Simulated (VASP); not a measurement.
# RaTe (R-3m) in VASP: further runs

RaTe is run at these levels: PBEsol; tasks: single point, relaxation of shape and atoms at fixed volume.

Program: VASP 6.6.1. These are calculated values, not measurements. Logs are shortened: lines on timing, memory, paths and dates and some standing lists are left out, and cuts for length are marked.

## 1. The cell of the first run

The typed cell holds 2 atoms: a = 5.048 Å, b = 5.048 Å, c = 5.048 Å, α = 59.99°, β = 59.99°, γ = 59.99°.

## 2. Single point, PBEsol

INCAR

```
PREC = Accurate
ENCUT = 520
EDIFF = 1E-7
ISMEAR = 0
SIGMA = 0.05
LREAL = F
LASPH = T
NELM = 100
ALGO = Fast
ISIF = 2
LWAVE = F
LCHARG = F
GGA = PS
NBANDS = 15
```

KPOINTS

```
regular mesh
0
Gamma
  6 6 6
```

POSCAR

```
RaTe
1.0
    2.5237074812      1.4570631936      4.1223463873
   -2.5237074812      1.4570631936      4.1223463873
    0.0000000000     -2.9141263872      4.1223463873
Ra Te
1 1
Direct
    0.5000000000      0.5000000000      0.5000000000
    0.0000000000      0.0000000000      0.0000000000
```

Potentials or basis: VASP PAW PBE potentials, release 64 (Ra_sv, Te).

Launch:

```sh
cat potpaw_PBE.64/Ra_sv/POTCAR potpaw_PBE.64/Te/POTCAR > POTCAR
mpirun -np 1 vasp_std > vasp.out
```

OUTCAR:

```text
PREC = Accurate
   ENCUT = 520
   EDIFF = 1E-7
   ISMEAR = 0
   LREAL = F
   LASPH = T
   NELM = 100
   ISIF = 2
   GGA = PS

 ion  position               nearest neighbor table
   1  0.500  0.500  0.500-   2 3.57   2 3.57   2 3.57   2 3.57   2 3.57   2 3.57
   2  0.000  0.000  0.000-   1 3.57   1 3.57   1 3.57   1 3.57   1 3.57   1 3.57

  LATTYP: Found a trigonal (rhomboedric) cell.
 ALAT       =     5.0483534284
 COS(alpha) =     0.5001858782

  Lattice vectors:

 A1 = (   2.5237074812,   1.4570631936,   4.1223463873)
 A2 = (  -2.5237074812,   1.4570631936,   4.1223463873)
 A3 = (   0.0000000000,  -2.9141263872,   4.1223463873)

Analysis of symmetry for initial positions (statically):
=====================================================================
 Subroutine PRICEL returns:
 Original cell was already a primitive cell.

 Routine SETGRP: Setting up the symmetry group for a
 trigonal (rhombohedral) supercell.

 Subroutine GETGRP returns: Found 12 space group operations
 (whereof 12 operations were pure point group operations)
 out of a pool of 12 trial point group operations.

The static configuration has the point symmetry D_3d.

Analysis of symmetry for dynamics (positions and initial velocities):
=====================================================================
 Subroutine PRICEL returns:
 Original cell was already a primitive cell.

 Routine SETGRP: Setting up the symmetry group for a
 trigonal (rhombohedral) supercell.

 Subroutine GETGRP returns: Found 12 space group operations
 (whereof 12 operations were pure point group operations)
 out of a pool of 12 trial point group operations.

The dynamic configuration has the point symmetry D_3d.

 Subroutine INISYM returns: Found 12 space group operations
 (whereof 12 operations are pure point group operations),
 and found     1 'primitive' translations

----------------------------------------------------------------------------------------

                                     Primitive cell

  volume of cell :      90.9522

  direct lattice vectors                    reciprocal lattice vectors
     2.523707481  1.457063194  4.122346387     0.198121218  0.114385339  0.080860098
    -2.523707481  1.457063194  4.122346387    -0.198121218  0.114385339  0.080860098
     0.000000000 -2.914126387  4.122346387     0.000000000 -0.228770677  0.080860098

  length of vectors
     5.048353428  5.048353428  5.048353428     0.242640430  0.242640430  0.242640430

  position of ions in fractional coordinates (direct lattice)
     0.500000000  0.500000000  0.500000000
     0.000000000  0.000000000  0.000000000

  ion indices of the primitive-cell ions
   primitive index   ion index
                 1           1
                 2           2

----------------------------------------------------------------------------------------

 KPOINTS: regular mesh

Automatic generation of k-mesh.
 Grid dimensions read from file:
 generate k-points for:    6    6    6

 Generating k-lattice:

  Cartesian coordinates                     Fractional coordinates (reciprocal lattice)
     0.033020203  0.019064223  0.013476683     0.166666667  0.000000000  0.000000000
    -0.033020203  0.019064223  0.013476683     0.000000000  0.166666667  0.000000000
     0.000000000 -0.038128446  0.013476683     0.000000000  0.000000000  0.166666667

  Length of vectors
     0.040440072  0.040440072  0.040440072

  Shift w.r.t. Gamma in fractional coordinates (k-lattice)
     0.000000000  0.000000000  0.000000000

 Subroutine IBZKPT returns following result:
 ===========================================

 Found     32 irreducible k-points:

 Following reciprocal coordinates:
            Coordinates               Weight
  0.000000  0.000000  0.000000      1.000000
  0.166667  0.000000  0.000000      6.000000
  0.333333 -0.000000  0.000000      6.000000
  0.500000 -0.000000 -0.000000      3.000000
  0.166667  0.166667 -0.000000      6.000000
  0.333333  0.166667 -0.000000     12.000000
[... 16 lines left out ...]
  0.500000  0.500000  0.166667      6.000000
 -0.333333  0.500000  0.166667     12.000000
 [... further k-points ...]
   k-points           NKPTS =     32   k-points in BZ     NKDIM =     32   number of bands    NBANDS=     15
   number of dos      NEDOS =    301   number of ions     NIONS =      2
   total plane-waves  NPLWV =  64000
   dimension x,y,z NGX =    40 NGY =   40 NGZ =   40
   dimension x,y,z NGXF=    80 NGYF=   80 NGZF=   80
   ions per type =               1   1
   NGX,Y,Z   is equivalent  to a cutoff of  13.17, 13.17, 13.17 a.u.
   NGXF,Y,Z  is equivalent  to a cutoff of  26.34, 26.34, 26.34 a.u.
 SYSTEM =  unknown system
   PREC   = accura    normal or accurate (medium, high low for compatibility)
   ISTART =      0    job   : 0-new  1-cont  2-samecut
   ICHARG =      2    charge: 1-file 2-atom 10-const
   ISPIN  =      1    spin polarized calculation?
   LNONCOLLINEAR =      F non collinear calculations
   LSORBIT =      F    spin-orbit coupling
   LASPH  =      T    aspherical Exc in radial PAW
   ENCUT  =  520.0 eV  38.22 Ry    6.18 a.u.   9.39  9.39  9.39*2*pi/ulx,y,z
   NELM   =    100;   NELMIN=  2; NELMDL= -5     # of ELM steps
   EDIFF  = 0.1E-06   stopping-criterion for ELM
   LREAL  =      F    real-space projection
   EDIFFG = 0.1E-05   stopping-criterion for IOM
   NSW    =      0    number of steps for IOM
   IBRION =     -1    ionic relax: 0-MD 1-quasi-New 2-CG
   NFREE  =      0    steps in history (QN), initial steepest desc. (CG)
   ISIF   =      2    stress and relaxation
   ISYM   =      2    0-nonsym 1-usesym 2-fastsym
   POTIM  = 0.5000    time-step for ionic-motion
   TEBEG  =    0.0;   TEEND  =   0.0 temperature during run
   PSTRESS=    0.0 pullay stress
   NELECT =      16.0000    total number of electrons
   NUPDOWN=      -1.0000    fix difference up-down
   EMIN   =  10.00;   EMAX   =-10.00  energy-range for DOS
   EFERMI =   0.00;   METHOD = LEGACY
   ISMEAR =     0;   SIGMA  =   0.05  broadening in eV -4-tet -1-fermi 0-gaus
   EFERMI_NEDOS =   21; number of points for ismear=-14 and -15
   IALGO  =     68    algorithm
   IMIX   =      4    mixing-type and parameters
     AMIX     =   0.40;   BMIX     =  1.00
     AMIX_MAG =   1.60;   BMIX_MAG =  1.00
  volume/ion in A,a.u.               =      45.48       306.89
  Fermi-wavevector in a.u.,A,eV,Ry     =   0.917298  1.733442 11.448427  0.841436
  Thomas-Fermi vector in A             =   2.042251
   LORBIT       =      0    0 simple, 1 ext, 2 COOP (PROOUT), +10 PAW based schemes
   GGA     = PS    functional components
   LHFCALC =     F    Hartree Fock is set to
   AEXX    =    0.0000 exact exchange contribution
   IVDW    =     0    specifies the selected vdW correction
   LEPSILON=     F    determine dielectric tensor
   LRPA    =     F    only Hartree local field effects (RPA)
 non-spin polarized calculation
 RMM-DIIS sequential band-by-band and
 Gauss-broadening in eV      SIGMA  =   0.05
  energy-cutoff  :      520.00
  volume of cell :       90.95
 maximum number of plane-waves:      2475
 NGX is ok and might be reduce to    40
   NGX = 19   NGY = 19   NGZ = 19

 number of electron      16.0000000 magnetization

 Free energy of the ion-electron system (eV)
  ---------------------------------------------------
  ext. energy  EPLUGINS =         0.00000000
  ---------------------------------------------------
  free energy    TOTEN  =        -8.41112875 eV

  energy without entropy =       -8.41112875  energy(sigma->0) =       -8.41112875

 E-fermi :   3.0180     XC(G=0):  -8.4828

 val. band max:        2.7196022141   @ k =   0.0000   0.0000   0.0000
 cond. band min:       4.4184478343   @ k =   0.5000   0.5000   0.0000
 fundamental gap:      1.6988456202
 Fermi energy:         3.0180209909

 k-point     1 :       0.0000    0.0000    0.0000
  band No.  band energies     occupation
      1     -26.0091      2.00000
      2      -7.6981      2.00000
      3      -7.6980      2.00000
      4      -7.6980      2.00000
      5      -6.7061      2.00000
      6       2.7189      2.00000
      7       2.7196      2.00000
      8       2.7196      2.00000
      9       5.0818      0.00000
     10       5.9595      0.00000
     11       5.9616      0.00000
     12       5.9616      0.00000
     13       6.7832      0.00000
     14       6.7832      0.00000
     15       8.6951      0.00000

 k-point     2 :       0.1667    0.0000    0.0000
  band No.  band energies     occupation
      1     -26.0070      2.00000
      2      -7.9877      2.00000
      3      -7.7020      2.00000
      4      -7.7020      2.00000
      5      -6.3462      2.00000
      6       1.9065      2.00000
      7       2.4037      2.00000
      8       2.4044      2.00000
      9       5.7540      0.00000
     10       6.2962      0.00000
     11       6.2980      0.00000
     12       6.3874      0.00000
     13       7.4836      0.00000
     14       7.4837      0.00000
     15       9.5656      0.00000

 k-point     3 :       0.3333   -0.0000    0.0000
  band No.  band energies     occupation
      1     -26.0025      2.00000
      2      -8.3447      2.00000
      3      -7.7099      2.00000
      4      -7.7099      2.00000
      5      -5.8370      2.00000
      6       0.9142      2.00000
      7       1.9272      2.00000
      8       1.9282      2.00000
      9       6.1761      0.00000
     10       7.2119      0.00000
     11       7.2139      0.00000
     12       8.0333      0.00000
     13       9.0689      0.00000
     14       9.0689      0.00000
     15      10.3343      0.00000

 k-point     4 :       0.5000   -0.0000   -0.0000
  band No.  band energies     occupation
      1     -26.0004      2.00000
      2      -8.4800      2.00000
      3      -7.7138      2.00000
      4      -7.7137      2.00000
      5      -5.6181      2.00000
      6       0.5256      2.00000
      7       1.7334      2.00000
      8       1.7345      2.00000
      9       6.8522      0.00000
     10       7.8233      0.00000
     11       8.2639      0.00000
     12       8.2663      0.00000
     13       9.1283      0.00000
     14       9.1301      0.00000
     15      11.0724      0.00000
[... 307 lines left out ...]
 k-point    22 :      -0.1667    0.3333    0.1667
  band No.  band energies     occupation
      1     -25.9996      2.00000
      2      -8.2206      2.00000
      3      -7.8353      2.00000
      4      -7.7631      2.00000
      5      -6.0085      2.00000
      6       1.1992      2.00000
      7       1.9320      2.00000
      8       2.2543      2.00000
      9       5.6073      0.00000
     10       7.1847      0.00000
     11       7.9150      0.00000
     12       8.2283      0.00000
     13       8.8053      0.00000
     14       9.5358      0.00000
     15      10.6345      0.00000

 k-point    23 :       0.5000    0.5000    0.1667
  band No.  band energies     occupation
      1     -25.9982      2.00000
      2      -8.1024      2.00000
      3      -7.8738      2.00000
      4      -7.7962      2.00000
      5      -6.2356      2.00000
      6       1.6876      2.00000
      7       2.1067      2.00000
      8       2.2954      2.00000
      9       4.9667      0.00000
     10       7.5549      0.00000
     11       8.2860      0.00000
     12       8.3792      0.00000
     13       8.9394      0.00000
     14       9.0276      0.00000
     15      10.1978      0.00000

 k-point    24 :      -0.3333    0.5000    0.1667
  band No.  band energies     occupation
      1     -25.9975      2.00000
      2      -7.9869      2.00000
      3      -7.9643      2.00000
      4      -7.8706      2.00000
      5      -6.2060      2.00000
      6       1.7157      2.00000
      7       2.0337      2.00000
      8       2.2359      2.00000
      9       5.3892      0.00000
     10       7.3999      0.00000
     11       7.4370      0.00000
     12       8.5198      0.00000
     13       9.4452      0.00000
     14       9.5131      0.00000
     15      10.3891      0.00000

 [... further k-points ...]

------------------------ aborting loop because EDIFF is reached ----------------------------------------

  FORCE on cell =-STRESS in cart. coord.  units (eV):
  Direction    XX          YY          ZZ          XY          YZ          ZX
  --------------------------------------------------------------------------------------
  -------------------------------------------------------------------------------------
  Total        0.0391292      0.0391292      0.0362271      0.0000000      0.0000000     -0.0000000
  in kB        0.6892840      0.6892840      0.6381621      0.0000000      0.0000000     -0.0000000
  external PRESSURE =       0.6722433 kB  Pullay stress =       0.0000000 kB

 VOLUME and BASIS-vectors are now :
 -----------------------------------------------------------------------------
  energy-cutoff  :      520.00
  volume of cell :       90.95
      direct lattice vectors                 reciprocal lattice vectors
     2.523707481  1.457063194  4.122346387     0.198121218  0.114385339  0.080860098
    -2.523707481  1.457063194  4.122346387    -0.198121218  0.114385339  0.080860098
     0.000000000 -2.914126387  4.122346387     0.000000000 -0.228770677  0.080860098

 POSITION                                       TOTAL-FORCE (eV/Angst)
 -----------------------------------------------------------------------------------
      0.00000      0.00000      6.18352        -0.000000     -0.000000      0.000000
      0.00000      0.00000      0.00000         0.000000      0.000000     -0.000000
 -----------------------------------------------------------------------------------
    total drift:                               -0.000000      0.000000     -0.000000

  FREE ENERGIE OF THE ION-ELECTRON SYSTEM (eV)
  ---------------------------------------------------
  free  energy   TOTEN  =        -8.4111287546 eV

  energy  without entropy=       -8.4111287546  energy(sigma->0) =       -8.41112875
```

Wall time 31 s (1 thread of Intel Xeon 6975P-C (Granite Rapids), shared host); peak memory 0.27 GiB.

Results:

```
Free energy            : -8.4111 eV
Pressure               : 0.1 GPa
Band gap on the k mesh : 1.70 eV (least direct gap 1.91 eV)
```

Caveat: the PAW data sets were made with another functional, which shifts forces and pressure a little; spin-orbit coupling is left out, which moves the levels of the heavy elements. A k mesh can miss the band edges.

## 3. Relaxation of shape and atoms at fixed volume, PBEsol

INCAR

```
ALGO = Normal
EDIFF = 1E-6
EDIFFG = -0.01
ENCUT = 600
GGA = PS
IBRION = 2
ISIF = 4
ISMEAR = 0
LASPH = T
LCHARG = F
LREAL = F
LWAVE = F
NELM = 100
NSW = 60
PREC = Accurate
SIGMA = 0.05
```

KPOINTS

```
k-points
0
Gamma
  6 6 6
```

POSCAR

```
RaTe
1.0
    2.5101041723      1.4492093196      4.1671489144
   -2.5101041723      1.4492093196      4.1671489144
    0.0000000000     -2.8984186391      4.1671489144
Ra Te
1 1
Direct
    0.5000000000      0.5000000000      0.5000000000
    0.0000000000      0.0000000000      0.0000000000
```

Potentials or basis: VASP PAW PBE potentials, release 64 (Ra_sv, Te).

Launch:

```sh
cat potpaw_PBE.64/Ra_sv/POTCAR potpaw_PBE.64/Te/POTCAR > POTCAR
mpirun -np 1 vasp_std > vasp.out
```

Run time: 69 s. Hardware: 1 thread of Intel Xeon 6975P-C (Granite Rapids), shared host; peak memory 0.32 GiB.

Results (log left out):

```yaml
Free_energy: -8.4106 eV
Energy_gained_by_relaxing: 0.5 meV/atom
Ionic_steps: 5
Pressure_after_relaxing: 0.1 GPa
Band_gap_on_the_k_mesh: 1.70 eV (least direct gap 1.91 eV)
```

Step by step:
| step | energy change (eV) | largest force (eV/Å) | pressure (GPa) | volume (Å³) |
| --- | --- | --- | --- | --- |
| 1 | 0.0000 | 0.0000 | 0.07 | 90.95 |
| 2 | -0.0005 | 0.0000 | 0.05 | 90.95 |
| 3 | -0.0009 | 0.0000 | 0.05 | 90.95 |
| 4 | -0.0007 | 0.0000 | 0.05 | 90.95 |
| 5 | -0.0010 | 0.0000 | 0.05 | 90.95 |

Final structure:
```
Ra Te
1.0
     2.52378    1.45711    4.12210
    -2.52378    1.45711    4.12210
     0.00000   -2.91421    4.12210
Ra Te
1 1
Direct
  0.50000 0.50000 0.50000
  0.00000 0.00000 0.00000
```

Levels at points of the mesh, in eV from the valence-band top:
```csv
k point,band 6,band 7,band 8,band 9,band 10,band 11
"(0.00, 0.00, 0.00)",0.00,0.00,0.00,2.36,3.24,3.24
"(0.50, 0.00, 0.00)",-2.19,-0.99,-0.99,4.13,5.10,5.54
"(0.50, 0.50, 0.00)",-0.71,-0.21,-0.21,1.70,4.13,5.13
"(0.50, 0.50, 0.50)",-2.19,-0.98,-0.98,4.13,5.10,5.55
```

Caveat: the PAW data sets were made with another functional, which shifts forces and pressure a little; spin-orbit coupling is left out, which moves the levels of the heavy elements.

## 4. Single point, PBEsol (45.48 Å³/atom)

INCAR

```
SYSTEM = RaTe
PREC = Accurate
ENCUT = 520
EDIFF = 1E-6
ISMEAR = 0
SIGMA = 0.05
LREAL = .FALSE.
LASPH = .TRUE.
NELM = 100
ALGO = Normal
ISIF = 2
LWAVE = .FALSE.
LCHARG = .TRUE.
GGA = PS
LELF = .TRUE.
LVHAR = .TRUE.
NBANDS = 15
```

KPOINTS

```
Automatic mesh
0
G
  6 6 6
  0 0 0
```

POSCAR is that of step 3.

Launch:

```sh
cat potpaw_PBE.64/Ra_sv/POTCAR potpaw_PBE.64/Te/POTCAR > POTCAR
mpirun -np 1 vasp_std > vasp.out
```

It took 24 s on 1 thread of Intel Xeon 6975P-C (Granite Rapids), shared host; peak memory 0.27 GiB.

Results (log left out):

```
Free energy            : -8.4101 eV
Pressure               : 0.1 GPa
Band gap on the k mesh : 1.68 eV (least direct gap 1.89 eV)
```

Stress tensor (GPa, compression positive):
```
 0.17  0.00  0.00
 0.00  0.17  0.00
 0.00  0.00 -0.16
```

Levels at points of the mesh, in eV from the valence-band top:
```csv
k point,band 6,band 7,band 8,band 9,band 10,band 11
"(0.00, 0.00, 0.00)",-0.05,0.00,0.00,2.34,3.15,3.27
"(0.50, 0.00, 0.00)",-2.20,-1.05,-0.98,4.12,5.07,5.50
"(0.50, 0.50, 0.00)",-0.73,-0.24,-0.21,1.68,4.11,5.12
"(0.50, 0.50, 0.50)",-2.22,-0.96,-0.96,4.12,5.06,5.48
```

Caveat: the PAW data sets were made with another functional, which shifts forces and pressure a little; spin-orbit coupling is left out, which moves the levels of the heavy elements. A k mesh can miss the band edges.

## 5. Summary

| task | cell | cutoff (eV) | gap on the mesh (eV) | pressure (GPa) |
| --- | --- | --- | --- | --- |
| single point | a = 5.048 Å, angles 60.0°, 2 atoms | 520 | 1.70 | 0.1 |
| relaxation of shape and atoms at fixed volume | relaxed from a = 5.076 Å, angles 59.3°, 2 atoms | 600 | 1.70 | 0.1 |
| single point | a = 5.076 Å, angles 59.3°, 2 atoms | 520 | 1.68 | 0.1 |

Alike in all rows: level PBEsol; potentials or basis VASP PAW PBE potentials, release 64 (Ra_sv, Te); no spin polarisation; k mesh 6 × 6 × 6; smearing gaussian 0.05 eV.

Caveats: the PAW data sets were made with another functional, which shifts forces and pressure a little; spin-orbit coupling is left out, which moves the levels of the heavy elements.

Absolute energies hang on the potentials; compare differences alone.
